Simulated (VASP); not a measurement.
# SiAg16 in VASP: further runs

SiAg16 is run at these levels: PBE; tasks: single point.

Program: VASP 6.6.1. These are calculated values, not measurements. Logs are shortened: lines on timing, memory, paths and dates and some standing lists are left out, and cuts for length are marked.

## (1) The cell of the first run

The cell holds a slab with vacuum, 17 atoms: a = 8.180 Å, b = 5.784 Å, c = 16.338 Å, α = 90.00°, β = 90.00°, γ = 90.00°.

## (2) Single point, PBE

Input file INCAR:

```
SYSTEM = SiAg16
PREC     = Accurate       ! precision mode
ENCUT    = 520            ! plane-wave cutoff, eV
EDIFF    = 1E-6           ! SCF threshold, eV
ISMEAR   = -1             ! smearing method
SIGMA    = 0.1            ! smearing width, eV
LREAL    = Auto         
LASPH    = .TRUE.         ! aspherical terms in the spheres
NELM     = 60             ! most SCF steps
ALGO     = Normal         ! electronic algorithm
ISIF     = 2              ! what is computed and relaxed
LWAVE    = .FALSE.        ! write WAVECAR
LCHARG   = .TRUE.         ! write CHGCAR
GGA      = PE             ! functional
LELF     = .TRUE.         ! ELF
LVHAR    = .TRUE.       
NBANDS   = 104            ! bands
```

Input file KPOINTS:

```
regular mesh
0
G
  2 3 1
  0 0 0
```

Input file POSCAR:

```
SiAg16
1.0
    8.1800000000      0.0000000000      0.0000000000
    0.0000000000      5.7841330000      0.0000000000
    0.0000000000      0.0000000000     16.3381000000
Ag Si
16 1
Direct
    0.2500000000      0.2499942515      0.0612066275
    0.7500000000      0.2499942515      0.0612066275
    0.2500000000      0.7500000432      0.0612066275
    0.7500000000      0.7500000432      0.0612066275
    0.2928850856      0.0619280366      0.2101468347
    0.3756479218      0.5794299682      0.1959224145
   -0.0386552567      0.4950612304      0.1659495290
    0.7789853301      0.3685081239      0.3180112743
   -0.0832885086     -0.2594511572      0.4419240915
    0.6312102689      0.1662997722      0.4515274114
    0.0889486553      0.1815656729      0.3684088113
    0.6364303178      0.6013865864      0.5188363396
    0.2761491443     -0.3281736433      0.6272577595
    0.4426161369     -0.7220269658      0.5823076123
    0.1080684597      0.1566872684      0.5391018539
    0.3764669927     -0.2601599929      0.3845122750
    0.3328728606     -0.0299785638      0.5091962958
```

Potentials or basis: VASP PAW PBE potentials, release 64 (Ag, Si).

The run is started by

```sh
> cat potpaw_PBE.64/Ag/POTCAR potpaw_PBE.64/Si/POTCAR > POTCAR
> mpirun -np 1 vasp_std > vasp.out
```

OUTCAR:

```text
SYSTEM = SiAg16
   PREC = Accurate
   ENCUT = 520
   EDIFF = 1E-6
   ISMEAR = -1
   LREAL = Auto
   LASPH = .TRUE.
   NELM = 60
   ISIF = 2
   GGA = PE

 ion  position               nearest neighbor table
   1  0.250  0.250  0.061-   5 2.69   3 2.89   3 2.89   6 3.09   7 3.24
   2  0.750  0.250  0.061-   7 2.82   4 2.89   4 2.89
   3  0.250  0.750  0.061-   6 2.62   1 2.89   1 2.89   5 3.05   7 3.27
   4  0.750  0.750  0.061-   7 2.84   2 2.89   2 2.89
   5  0.293  0.062  0.210-   1 2.69   6 2.88   3 3.05   6 3.08  11 3.15  16 3.47
   6  0.376  0.579  0.196-   3 2.62   5 2.88   5 3.08   1 3.09  16 3.22   7 3.46
   7  0.961  0.495  0.166-   2 2.82   4 2.84   8 2.99   1 3.24   3 3.27   6 3.46
   8  0.779  0.369  0.318-  10 2.75  11 2.88   7 2.99   9 3.16
   9  0.917  0.741  0.442-  12 2.74  11 3.15   8 3.16  15 3.28  10 3.40
  10  0.631  0.166  0.452-  14 2.71  12 2.75   8 2.75  17 2.85   9 3.40  16 3.41  12 3.45
  11  0.089  0.182  0.368-  15 2.80   8 2.88   9 3.15   5 3.15  17 3.28  16 3.48
  12  0.636  0.601  0.519-  14 2.66   9 2.74  10 2.75  16 3.16  17 3.28  10 3.45  13 3.46
  13  0.276  0.672  0.627-  17 2.63  14 2.75  15 3.44  12 3.46  15 3.58
  14  0.443  0.278  0.582-  17 2.32  12 2.66  10 2.71  13 2.75  15 2.91
  15  0.108  0.157  0.539-  17 2.19  11 2.80  14 2.91   9 3.28  13 3.44  13 3.58
  16  0.376  0.740  0.385-  17 2.46  12 3.16   6 3.22  10 3.41   5 3.47  11 3.48
  17  0.333  0.970  0.509-  15 2.19  14 2.32  16 2.46  13 2.63  10 2.85  12 3.28  11 3.28

  LATTYP: Found a simple orthorhombic cell.
 ALAT       =     5.7841330000
 B/A-ratio  =     1.4142136773
 C/A-ratio  =     2.8246411346

  Lattice vectors:

 A1 = (   0.0000000000,  -5.7841330000,   0.0000000000)
 A2 = (   8.1800000000,   0.0000000000,   0.0000000000)
 A3 = (   0.0000000000,   0.0000000000,  16.3381000000)

Analysis of symmetry for initial positions (statically):
=====================================================================
 Subroutine PRICEL returns:
 Original cell was already a primitive cell.

 Routine SETGRP: Setting up the symmetry group for a
 simple orthorhombic supercell.

 Subroutine GETGRP returns: Found  1 space group operations
 (whereof  1 operations were pure point group operations)
 out of a pool of  8 trial point group operations.

The static configuration has the point symmetry C_1 .

Analysis of symmetry for dynamics (positions and initial velocities):
=====================================================================
 Subroutine PRICEL returns:
 Original cell was already a primitive cell.

 Routine SETGRP: Setting up the symmetry group for a
 simple orthorhombic supercell.

 Subroutine GETGRP returns: Found  1 space group operations
 (whereof  1 operations were pure point group operations)
 out of a pool of  8 trial point group operations.

The dynamic configuration has the point symmetry C_1 .

 Subroutine INISYM returns: Found  1 space group operations
 (whereof  1 operations are pure point group operations),
 and found     1 'primitive' translations

----------------------------------------------------------------------------------------

                                     Primitive cell

  volume of cell :     773.0243

  direct lattice vectors                    reciprocal lattice vectors
     8.180000000  0.000000000  0.000000000     0.122249389  0.000000000  0.000000000
     0.000000000  5.784133000  0.000000000     0.000000000  0.172886758  0.000000000
     0.000000000  0.000000000 16.338100000     0.000000000  0.000000000  0.061206627

  length of vectors
     8.180000000  5.784133000 16.338100000     0.122249389  0.172886758  0.061206627

  position of ions in fractional coordinates (direct lattice)
     0.250000000  0.249994251  0.061206627
     0.750000000  0.249994251  0.061206627
     0.250000000  0.750000043  0.061206627
     0.750000000  0.750000043  0.061206627
     0.292885086  0.061928037  0.210146835
     0.375647922  0.579429968  0.195922414
[... 9 lines left out ...]
     0.376466993  0.739840007  0.384512275
     0.332872861  0.970021436  0.509196296

  ion indices of the primitive-cell ions
   primitive index   ion index
                 1           1
                 2           2
                 3           3
                 4           4
                 5           5
                 6           6
[... 9 lines left out ...]
                16          16
                17          17

----------------------------------------------------------------------------------------

 KPOINTS: regular mesh

Automatic generation of k-mesh.
 Grid dimensions read from file:
 generate k-points for:    2    3    1

 Generating k-lattice:

  Cartesian coordinates                     Fractional coordinates (reciprocal lattice)
     0.061124694  0.000000000  0.000000000     0.500000000  0.000000000  0.000000000
     0.000000000  0.057628919  0.000000000     0.000000000  0.333333333  0.000000000
     0.000000000  0.000000000  0.061206627     0.000000000  0.000000000  1.000000000

  Length of vectors
     0.061124694  0.057628919  0.061206627

  Shift w.r.t. Gamma in fractional coordinates (k-lattice)
     0.000000000  0.000000000  0.000000000

 Subroutine IBZKPT returns following result:
 ===========================================

 Found      4 irreducible k-points:

 Following reciprocal coordinates:
            Coordinates               Weight
  0.000000  0.000000  0.000000      1.000000
  0.500000  0.000000  0.000000      1.000000
  0.000000  0.333333  0.000000      2.000000
  0.500000  0.333333  0.000000      2.000000
   k-points           NKPTS =      4   k-points in BZ     NKDIM =      4   number of bands    NBANDS=    104
   number of dos      NEDOS =    301   number of ions     NIONS =     17
   total plane-waves  NPLWV = 387072
   dimension x,y,z NGX =    64 NGY =   48 NGZ =  126
   dimension x,y,z NGXF=   128 NGYF=   96 NGZF=  252
   ions per type =              16   1
   NGX,Y,Z   is equivalent  to a cutoff of  13.01, 13.80, 12.82 a.u.
   NGXF,Y,Z  is equivalent  to a cutoff of  26.01, 27.59, 25.64 a.u.
 SYSTEM =  SiAg16
   PREC   = accura    normal or accurate (medium, high low for compatibility)
   ISTART =      0    job   : 0-new  1-cont  2-samecut
   ICHARG =      2    charge: 1-file 2-atom 10-const
   ISPIN  =      1    spin polarized calculation?
   LNONCOLLINEAR =      F non collinear calculations
   LSORBIT =      F    spin-orbit coupling
   LASPH  =      T    aspherical Exc in radial PAW
   ENCUT  =  520.0 eV  38.22 Ry    6.18 a.u.  15.21 10.75 30.38*2*pi/ulx,y,z
   NELM   =     60;   NELMIN=  2; NELMDL= -5     # of ELM steps
   EDIFF  = 0.1E-05   stopping-criterion for ELM
   LREAL  =      T    real-space projection
   EDIFFG = 0.1E-04   stopping-criterion for IOM
   NSW    =      0    number of steps for IOM
   IBRION =     -1    ionic relax: 0-MD 1-quasi-New 2-CG
   NFREE  =      0    steps in history (QN), initial steepest desc. (CG)
   ISIF   =      2    stress and relaxation
   ISYM   =      2    0-nonsym 1-usesym 2-fastsym
   POTIM  = 0.5000    time-step for ionic-motion
   TEBEG  =    0.0;   TEEND  =   0.0 temperature during run
   PSTRESS=    0.0 pullay stress
   NELECT =     180.0000    total number of electrons
   NUPDOWN=      -1.0000    fix difference up-down
   EMIN   =  10.00;   EMAX   =-10.00  energy-range for DOS
   EFERMI =   0.00;   METHOD = LEGACY
   ISMEAR =    -1;   SIGMA  =   0.10  broadening in eV -4-tet -1-fermi 0-gaus
   EFERMI_NEDOS =   21; number of points for ismear=-14 and -15
   IALGO  =     38    algorithm
   IMIX   =      4    mixing-type and parameters
     AMIX     =   0.40;   BMIX     =  1.00
     AMIX_MAG =   1.60;   BMIX_MAG =  1.00
  volume/ion in A,a.u.               =      45.47       306.86
  Fermi-wavevector in a.u.,A,eV,Ry     =   1.007167  1.903269 13.801538  1.014384
  Thomas-Fermi vector in A             =   2.139955
   LORBIT       =      0    0 simple, 1 ext, 2 COOP (PROOUT), +10 PAW based schemes
   GGA     = PE    functional components
   LHFCALC =     F    Hartree Fock is set to
   AEXX    =    0.0000 exact exchange contribution
   IVDW    =     0    specifies the selected vdW correction
   LEPSILON=     F    determine dielectric tensor
   LRPA    =     F    only Hartree local field effects (RPA)
 non-spin polarized calculation
  energy-cutoff  :      520.00
  volume of cell :      773.02
 maximum number of plane-waves:     20862
 NGX is ok and might be reduce to    64

 number of electron     179.9999997 magnetization

 Free energy of the ion-electron system (eV)
  ---------------------------------------------------
  ext. energy  EPLUGINS =         0.00000000
  ---------------------------------------------------
  free energy    TOTEN  =       -35.09710661 eV

  energy without entropy =      -34.89561871  energy(sigma->0) =      -34.99636266

 E-fermi :   0.4230     XC(G=0):  -6.4997

 val. band max:        0.3718412279   @ k =   0.0000   0.0000   0.0000
 cond. band min:       0.6095176696   @ k =   0.0000   0.3333   0.0000
 fundamental gap:      0.2376764417
 Fermi energy:         0.4230284562

 k-point     1 :       0.0000    0.0000    0.0000
  band No.  band energies     occupation
      1      -8.3574      2.00000
      2      -5.2705      2.00000
      3      -5.1094      2.00000
      4      -5.0112      2.00000
      5      -4.8157      2.00000
      6      -4.7081      2.00000
[... 94 lines left out ...]
    101       3.3999      0.00000
    102       3.4863      0.00000

 k-point     2 :       0.5000    0.0000    0.0000
  band No.  band energies     occupation
      1      -8.3500      2.00000
      2      -5.2815      2.00000
      3      -5.1207      2.00000
      4      -5.0117      2.00000
      5      -4.8013      2.00000
      6      -4.6997      2.00000
[... 94 lines left out ...]
    101       3.2960      0.00000
    102       3.3990      0.00000

 k-point     3 :       0.0000    0.3333    0.0000
  band No.  band energies     occupation
      1      -8.3200      2.00000
      2      -5.2948      2.00000
      3      -5.1224      2.00000
      4      -4.9720      2.00000
      5      -4.8130      2.00000
      6      -4.6533      2.00000
[... 94 lines left out ...]
    101       3.3044      0.00000
    102       3.4695      0.00000

 k-point     4 :       0.5000    0.3333    0.0000
  band No.  band energies     occupation
      1      -8.3159      2.00000
      2      -5.2974      2.00000
      3      -5.1102      2.00000
      4      -4.9757      2.00000
      5      -4.8043      2.00000
      6      -4.6637      2.00000
[... 94 lines left out ...]
    101       3.3421      0.00000
    102       3.5491      0.00000
 [bands above 102 left out]

------------------------ aborting loop because EDIFF is reached ----------------------------------------

  FORCE on cell =-STRESS in cart. coord.  units (eV):
  Direction    XX          YY          ZZ          XY          YZ          ZX
  --------------------------------------------------------------------------------------
  -------------------------------------------------------------------------------------
  Total      -10.7751282    -11.7210686     -8.6996869     -1.1687374      1.3165813     -0.8724143
  in kB      -22.3326318    -24.2931968    -18.0310527     -2.4223360      2.7287587     -1.8081742
  external PRESSURE =     -21.5522937 kB  Pullay stress =       0.0000000 kB

 VOLUME and BASIS-vectors are now :
 -----------------------------------------------------------------------------
  energy-cutoff  :      520.00
  volume of cell :      773.02
      direct lattice vectors                 reciprocal lattice vectors
     8.180000000  0.000000000  0.000000000     0.122249389  0.000000000  0.000000000
     0.000000000  5.784133000  0.000000000     0.000000000  0.172886758  0.000000000
     0.000000000  0.000000000 16.338100000     0.000000000  0.000000000  0.061206627

 POSITION                                       TOTAL-FORCE (eV/Angst)
 -----------------------------------------------------------------------------------
      2.04500      1.44600      1.00000        -0.091415      0.365810      0.189627
      6.13500      1.44600      1.00000         0.028510     -0.001279      0.302425
      2.04500      4.33810      1.00000        -0.342643      0.233400     -0.036559
      6.13500      4.33810      1.00000         0.028081     -0.026313      0.297568
      2.39580      0.35820      3.43340        -0.038243     -0.147918      0.377535
      3.07280      3.35150      3.20100        -0.094396     -0.415753      0.681550
[... 9 lines left out ...]
      3.07950      4.27933      6.28220         0.022446      0.107782     -0.503178
      2.72290      5.61073      8.31930         1.853039     -2.315825     -0.719583
 -----------------------------------------------------------------------------------
    total drift:                                0.009055     -0.003704     -0.001639

  FREE ENERGIE OF THE ION-ELECTRON SYSTEM (eV)
  ---------------------------------------------------
  free  energy   TOTEN  =       -35.0971066136 eV

  energy  without entropy=      -34.8956187115  energy(sigma->0) =      -34.99636266
```

It took 12 min on 1 thread of Intel Xeon Platinum 8259CL at 2.50GHz (Skylake/Cascade Lake), shared host; peak memory 0.83 GiB.

What came out:

- Free energy: -35.0971 eV
- Largest force: 3.052 eV/Å
- Band gap on the k mesh: zero (bands 90 and 91 overlap by 0.29 eV)

Forces on the atoms (eV/Å):
```
Ag  -0.091  0.366  0.190
Ag   0.029 -0.001  0.302
Ag  -0.343  0.233 -0.037
Ag   0.028 -0.026  0.298
Ag  -0.038 -0.148  0.378
Ag  -0.094 -0.416  0.682
Ag   0.352 -0.205 -0.091
Ag   0.361  0.308 -0.035
Ag   0.107  0.279 -0.238
Ag   0.253 -0.705 -0.139
Ag  -0.094 -0.155 -0.193
Ag  -0.173  0.709 -0.416
Ag   0.165  0.347 -0.677
Ag  -0.220  0.551  0.777
Ag  -2.117  1.070  0.422
Ag   0.022  0.108 -0.503
Si   1.853 -2.316 -0.720
```

Caveat: the k points lie up to 0.38 Å⁻¹ apart; the atoms stand as in a frame of molecular dynamics; there is no dipole correction, which matters where the two faces differ.

## (3) Single point, PBE

Input file INCAR:

```
SYSTEM = SiAg16
PREC = Accurate
ENCUT = 520
EDIFF = 1E-6
ISMEAR = -1
SIGMA = 0.1
LREAL = Auto
LASPH = .TRUE.
NELM = 80
ALGO = Normal
ISIF = 2
LWAVE = .FALSE.
LCHARG = .FALSE.
GGA = PE
NBANDS = 104
```

Input file KPOINTS:

```
Automatic mesh
0
G
  2 3 1
  0 0 0
```

Input file POSCAR:

```
SiAg16
1.0
    8.1800000000      0.0000000000      0.0000000000
    0.0000000000      5.7841330000      0.0000000000
    0.0000000000      0.0000000000     16.3381000000
Ag Si
16 1
Direct
    0.2500000000      0.2499942515      0.0612066275
    0.7500000000      0.2499942515      0.0612066275
    0.2500000000      0.7500000432      0.0612066275
    0.7500000000      0.7500000432      0.0612066275
    0.2358190709      0.1755146363      0.2227309173
    0.0499388753      0.6770591202      0.2123074286
   -0.1035574572      0.1598510961      0.2016574755
    0.7062224939      0.1712097561      0.3438710744
    0.0186797066     -0.6719070948      0.5897136142
    0.6837286064     -0.4578214228      0.4748410158
   -0.0921760391      0.5778048326      0.3697002711
    0.5716381418      0.0863569354      0.5503026668
    0.1822493888     -0.3550402454      0.4602799591
    0.2648288509     -0.9873562728      0.5473035420
   -0.0858801956     -0.2268101373      0.5420703754
    0.4761002445     -0.5287741482      0.3742785269
    0.5480073350     -0.2216408233      0.3130902614
```

Potentials or basis: VASP PAW PBE potentials, release 64 (Ag, Si).

The run is started by

```sh
> cat potpaw_PBE.64/Ag/POTCAR potpaw_PBE.64/Si/POTCAR > POTCAR
> mpirun -np 1 vasp_std > vasp.out
```

Run time: 12 min. Hardware: 1 thread of Intel Xeon Platinum 8259CL at 2.50GHz (Skylake/Cascade Lake), shared host; peak memory 0.83 GiB.

The run converged. Its results:

* Free energy: -33.3704 eV
* Largest force: 4.438 eV/Å
* Band gap on the k mesh: 0.03 eV (least direct gap 0.09 eV)

Forces on the atoms (eV/Å):
```
Ag  -0.111  0.128  0.046
Ag  -0.204  0.108 -0.205
Ag  -0.124  0.022  0.561
Ag   0.220  0.082  0.494
Ag  -0.096 -0.106  0.250
Ag   0.056 -0.069 -0.268
Ag   0.411 -0.132  0.198
Ag   0.164 -0.999 -0.073
Ag  -0.154 -0.164 -0.676
Ag   0.128 -0.254  2.433
Ag   0.553  0.132 -1.272
Ag   1.269  0.176 -0.523
Ag   0.674 -0.695 -0.290
Ag  -1.044  0.308  0.140
Ag   0.556  1.105  0.559
Ag  -3.553 -2.657 -0.135
Si   1.255  3.016 -1.239
```

Levels at points of the mesh, in eV from the valence-band top:
| k point | band 87 | band 88 | band 89 | band 90 | band 91 | band 92 | band 93 | band 94 |
| --- | --- | --- | --- | --- | --- | --- | --- | --- |
| (0.00, 0.00, 0.00) | -1.09 | -0.86 | -0.24 | -0.07 | 0.03 | 0.56 | 1.27 | 1.38 |
| (0.50, 0.00, 0.00) | -0.99 | -0.39 | -0.09 | 0.00 | 0.52 | 0.98 | 1.37 | 1.49 |

Caveat: the atoms stand as in a frame of molecular dynamics; there is no dipole correction, which matters where the two faces differ.

The gap in the log of VASP goes by the Fermi energy; the results here count the filled bands.